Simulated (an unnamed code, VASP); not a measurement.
# ReB: VASP beside the unnamed code

The input INCAR:

```
SYSTEM = ReB
  PREC = Accurate
  ENCUT = 1230
  EDIFF = 1E-6
  ISMEAR = 0
  SIGMA = 0.1
  LREAL = .False.
  LASPH = .True.
  NELM = 200
  ALGO = Normal
  ISIF = 2
  LWAVE = .False.
  LCHARG = .False.
  ISPIN = 2
  MAGMOM = 1 1 0 0
  LORBIT = 11
  LMAXMIX = 4
  GGA = PE
  NBANDS = 30
  GGA_COMPAT = .False.
```

File KPOINTS:

```
regular mesh
0
Gamma
  6 6 4
  0 0 0
```

File POSCAR:

```
ReB
1.0
    2.8181008814      0.0000000000      0.0000000000
    0.0000000000      2.8181008814      0.0000000000
    0.0000000000      0.0000000000      5.9210614863
Re B
2 2
Direct
    0.5000000000      0.5000000000      0.2121399233
    0.5000000000      0.5000000000      0.7878600767
    0.0000000000      0.5000000000      0.5000000000
    0.5000000000      0.0000000000      0.5000000000
```

Input for the unnamed code:

```yaml
crystal:
  lattice:
    - [2.8181008814, 0.0, 0.0]
    - [0.0, 2.8181008814, 0.0]
    - [0.0, 0.0, 5.9210614863]
  atoms:
    - { symbol: Re, position: [0.5, 0.5, 0.2121399233], spin: 1.0 }
    - { symbol: Re, position: [0.5, 0.5, 0.7878600767], spin: 1.0 }
    - { symbol: B, position: [0.0, 0.5, 0.5] }
    - { symbol: B, position: [0.5, 0.0, 0.5] }
basis:
  ecutwfc: 420
kpoints:
  mp_grid: { grid: [6, 6, 4] }
hamiltonian:
  xc: pbe
scf:
  occupations: { method: gaussian, width: 0.1 }
  lower_state_search: "off"
output:
  forces: true
  stress: true
  eigenvalues: true
  populations: true
magnetization:
  spin_polarized: true
```

Alike in both runs: task single point; functional PBE; k mesh 6 × 6 × 4; occupations gaussian, width 0.1 eV; collinear spin.

```csv
,VASP,unnamed code
version,VASP 6.6.1,unnamed code
potentials or method,"VASP PAW PBE potentials, release 64 (Re_sv_GW, B_h)","scalar-relativistic, plane waves, PAW"
plane-wave cutoff (eV),1230,420
valence electrons in the cell,36,36
```

```tsv
	VASP	unnamed code	unnamed code less VASP
gap on the k mesh at the Fermi level (eV)	none	none	-
pressure (GPa)	-0.4	-0.3	+0.11
rms of the force components (eV/Å)	0.016	0.014	-0.0021
net moment per atom (μB)	0.00	0.00	0.000
```

Atom by atom the forces differ by 0.002 eV/Å (rms over components). A gap of «none» marks a metal or a gap that the smearing closes. The unnamed code's warnings: seeded moment not kept.

The k mesh is coarse, so the values compare programs but aren't converged. Spin-orbit coupling is off throughout.

Run times:

- unnamed code: 9.5 s of wall time on 1 thread of an Intel Xeon at 2.7 GHz, started by `dft run input.yaml --threads 1 --pin off --max-ram 2560MiB --backend cpu --events-out ev --progress --plain --runs-dir out`.

Each time is that of a single run on a shared host, so it is rough. A time includes anything else that the run computed. The unnamed code was a development build. These times show the scale of the cost.
